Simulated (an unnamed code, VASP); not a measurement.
## One calculation of ZrSi2Sb4, two programs

```
Zr Si Sb
1.0
    -3.73333    3.73333    3.20416
     3.73333   -3.73333    3.20416
     3.73333    3.73333   -3.20416
Zr Si Sb
1 2 4
Direct
  0.00000 0.00000 0.00000
  0.00000 0.50000 0.50000
  0.50000 0.00000 0.50000
  0.05473 0.94527 0.50000
  0.55473 0.05473 0.10946
  0.94527 0.44527 0.89054
  0.44527 0.55473 0.50000
```

Alike in both runs: task single point; functional r2SCAN; dispersion rVV10; k mesh 6 × 6 × 6; occupations fermi-dirac, width 0.03 eV; no spin polarisation.

|  | VASP | unnamed code |
| --- | --- | --- |
| version | VASP 6.6.1 | unnamed code |
| potentials or method | VASP PAW PBE potentials, release 64 (Zr_sv, Si, Sb_d_GW) | plane waves, PAW |
| plane-wave cutoff (eV) | 550 | 500 |
| valence electrons in the cell | 80 | 80 |

The unnamed code gave:

| Item | Value |
| --- | --- |
| pressure (GPa) | 0.0 |
| rms of the force components (eV/Å) | 0.000 |

Task: What did VASP give for the same quantities?

Result: Pressure (GPa): 0.0; rms of the force components (eV/Å): 0.004.

VASP's potentials were made for PBE, not for r2SCAN. Atom by atom the forces differ by 0.004 eV/Å (rms over components).

Spin-orbit coupling is off throughout.

How long it took:

|  | VASP | unnamed code |
| --- | --- | --- |
| wall time | not given | 23 s |
| run on | 1 core | 4 threads |
| processor | Intel Xeon Platinum 8559C (Emerald Rapids) | Arm Neoverse V1 |
| launch command | `mpirun -np 1 vasp_std > vasp.out` | `dft run input.yaml --threads 4 --pin off --max-ram 4608MiB --backend cpu --events-out ev --progress --plain --runs-dir out` |

Each time is that of a single run on a host shared with other jobs, which can slow it. A run may also have computed things that aren't shown. The unnamed code was a development build. These times show the scale of the cost.
